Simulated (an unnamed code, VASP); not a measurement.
## Two plane-wave programs on SiO2

The input INCAR:

```
  PREC = Accurate
  ENCUT = 520
  EDIFF = 1E-6
  ISMEAR = -1
  SIGMA = 0.02
  LREAL = F
  LASPH = T
  NELM = 60
  ALGO = Normal
  ISIF = 2
  LWAVE = F
  LCHARG = T
  GGA = PE
  LELF = T
  LVHAR = T
  NBANDS = 44
```

The input KPOINTS:

```
regular mesh
0
Gamma
  6 6 4
```

File POSCAR:

```
SiO2
1.0
    4.9791834864      0.0000000000      0.0000000000
    0.0000000000      4.9791834864      0.0000000000
    0.0000000000      0.0000000000      6.9149642955
Si O
4 8
Direct
    0.8024550271      0.8024550271      0.5000000000
    0.6975449729      0.3024550271      0.2500000000
    0.1975449729      0.1975449729      0.0000000000
    0.3024550271      0.6975449729      0.7500000000
    0.2618307318      0.3907355320      0.8185481899
    0.1092644680      0.7618307318      0.5685481899
    0.7381692682      0.6092644680      0.3185481899
    0.8907355320      0.2381692682      0.0685481899
    0.7618307318      0.1092644680      0.4314518101
    0.6092644680      0.7381692682      0.6814518101
    0.2381692682      0.8907355320      0.9314518101
    0.3907355320      0.2618307318      0.1814518101
```

Input for the unnamed code:

```yaml
crystal:
  lattice:
    - [4.9791834864, 0.0, 0.0]
    - [0.0, 4.9791834864, 0.0]
    - [0.0, 0.0, 6.9149642955]
  atoms:
    - { symbol: Si, position: [0.8024550271, 0.8024550271, 0.5] }
    - { symbol: Si, position: [0.6975449729, 0.3024550271, 0.25] }
    - { symbol: Si, position: [0.1975449729, 0.1975449729, 0.0] }
    - { symbol: Si, position: [0.3024550271, 0.6975449729, 0.75] }
    - { symbol: O, position: [0.2618307318, 0.390735532, 0.8185481899] }
    - { symbol: O, position: [0.109264468, 0.7618307318, 0.5685481899] }
    - { symbol: O, position: [0.7381692682, 0.609264468, 0.3185481899] }
    - { symbol: O, position: [0.890735532, 0.2381692682, 0.0685481899] }
    - { symbol: O, position: [0.7618307318, 0.109264468, 0.4314518101] }
    - { symbol: O, position: [0.609264468, 0.7381692682, 0.6814518101] }
    - { symbol: O, position: [0.2381692682, 0.890735532, 0.9314518101] }
    - { symbol: O, position: [0.390735532, 0.2618307318, 0.1814518101] }
kpoints:
  mp_grid: { grid: [6, 6, 4] }
  band_path:
    path:
      - [[0.0, 0.0, 0.0], [1.969430976009e-52, 0.5, 7.890743177725e-34], [0.5, 0.5, 7.890743177725e-34], [0.0, 0.0, 0.0], [1.979285311798e-85, -2.863800421931e-50, 0.5], [1.969430976009e-52, 0.5, 0.5], [0.5, 0.5, 0.5], [1.979285311798e-85, -2.863800421931e-50, 0.5]]
      - [[1.969430976009e-52, 0.5, 7.890743177725e-34], [1.969430976009e-52, 0.5, 0.5]]
      - [[0.5, 0.5, 7.890743177725e-34], [0.5, 0.5, 0.5]]
    npoints: 10
hamiltonian:
  xc: pbe
scf:
  occupations: { method: fermi_dirac, width: 0.02 }
  n_extra_bands: 7
output:
  forces: true
  stress: true
  eigenvalues: true
  write_density: true
  write_potential: true
  elf: true
  volumetric_format: npy
```

Alike in both runs: task single point; functional PBE; k mesh 6 × 6 × 4; occupations fermi-dirac, width 0.02 eV; no spin polarisation.

|  | VASP | unnamed code |
| --- | --- | --- |
| version | VASP 6.6.1 | unnamed code |
| potentials or method | VASP PAW PBE potentials, release 64 (Si, O) | plane waves, PAW |
| plane-wave cutoff (eV) | 520 | 420 |
| valence electrons in the cell | 64 | 64 |

The unnamed code gave:

- gap on the k mesh at the Fermi level (eV): 5.73
- pressure (GPa): 4.7
- traceless stress, the component that is largest in VASP (GPa): 0.14
- rms of the force components (eV/Å): 0.129

Question: Which values does VASP return?

Answer: gap on the k mesh at the Fermi level (eV): 5.73; pressure (GPa): 4.8; traceless stress, the component that is largest in VASP (GPa): 0.11; rms of the force components (eV/Å): 0.127.

Atom by atom the forces differ by 0.009 eV/Å (rms over components). With one functional, cell and mesh, what is left measures potentials, basis and numerics.

Cost of the runs:

- unnamed code: 2.4 s of wall time on 1 NVIDIA H100 GPU, with 2 threads of an AMD EPYC 7R13 (Zen 3).

Each time is that of a single run on a shared host, so it is rough. A time includes anything else that the run computed. The unnamed code was a development build.
